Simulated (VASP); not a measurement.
Wanted: the native input for a VASP 6.6.1 run.

* Task: relaxation of cell and atoms
* Functional: r2SCAN
* Potentials or basis: VASP PAW PBE potentials, release 64 (Ag, Br)
* Cutoff: 650 eV
* k mesh: 9 × 9 × 9
* Occupations: gaussian, width 0.03 eV
* Spin: no spin polarisation
* Tolerance level: standard
* Purpose: cell
* Passes: 3
* Further INCAR settings: ALGO = Normal; EDIFF = 1e-07

Crystal: AgBr.

```
CELL_PARAMETERS angstrom
0.00000 2.82149 2.82149
2.82149 0.00000 2.82149
2.82149 2.82149 0.00000
ATOMIC_POSITIONS crystal
Ag 0.00000 0.00000 0.00000
Br 0.50000 0.50000 0.50000
```

These files were run (other wordings do the same):

POSCAR

```
AgBr
1.0
    0.0000000000      2.8214939902      2.8214939902
    2.8214939902      0.0000000000      2.8214939902
    2.8214939902      2.8214939902      0.0000000000
Ag Br
1 1
Direct
    0.0000000000      0.0000000000      0.0000000000
    0.5000000000      0.5000000000      0.5000000000
```

INCAR.step1

```
METAGGA = R2SCAN
ISMEAR = 0
SIGMA = 0.03
LWAVE = False
LCHARG = False
NSW = 80
PREC = Accurate
LASPH = True
LREAL = False
ALGO = Normal
EDIFF = 1E-7
NELM = 120
GGA_COMPAT = False
IBRION = 2
ISIF = 3
EDIFFG = -0.002
NELMIN = 4
ENCUT = 650
EFERMI = MIDGAP
LMIXTAU = True
KPAR = 2
POTIM = 0.5
```

INCAR.step4

```
METAGGA = R2SCAN
ISMEAR = 0
SIGMA = 0.03
LWAVE = False
LCHARG = False
PREC = Accurate
LASPH = True
LREAL = False
ALGO = Normal
EDIFF = 1E-7
NELM = 120
GGA_COMPAT = False
ISIF = 2
ENCUT = 650
EFERMI = MIDGAP
LMIXTAU = True
KPAR = 2
```

KPOINTS

```
Automatic mesh
0
Gamma
  9 9 9
  0 0 0
```

Potentials or basis: VASP PAW PBE potentials, release 64 (Ag, Br).

Launch:

```bash
$ cat potpaw_PBE.64/Ag/POTCAR potpaw_PBE.64/Br/POTCAR > POTCAR
$ cp INCAR.step1 INCAR
$ cp POSCAR.step1 POSCAR
$ mpirun -np 2 vasp_std > vasp.out
$ cp CONTCAR POSCAR
$ mpirun -np 2 vasp_std > vasp.out
$ cp CONTCAR POSCAR
$ mpirun -np 2 vasp_std > vasp.out
$ cp CONTCAR POSCAR
$ cp INCAR.step4 INCAR
$ mpirun -np 2 vasp_std > vasp.out
```

Results of the run:

```
Relaxed volume                        : 24.19 Å³/atom
Relaxed cell                          : a = 4.090 Å, b = 4.090 Å, c = 4.090 Å, α = 60.00°, β = 60.00°, γ = 60.00°
Space group after relaxing (to 0.1 Å) : Fm-3m (No. 225)
Energy gained by relaxing             : 20.8 meV/atom
Ionic steps                           : 8
Pressure after relaxing               : 0.0 GPa
Band gap on the k mesh                : 1.29 eV (least direct gap 3.19 eV)
```

Caveat: the PAW data sets were made with another functional, which shifts forces and pressure a little; an odd mesh through Γ misses points on the zone boundary, where band edges can lie.

It took 4.2 min on 2 MPI ranks on Intel(R) Xeon(R) 6975P-C (Granite Rapids) (shared host), peak memory 0.23 GiB a rank.
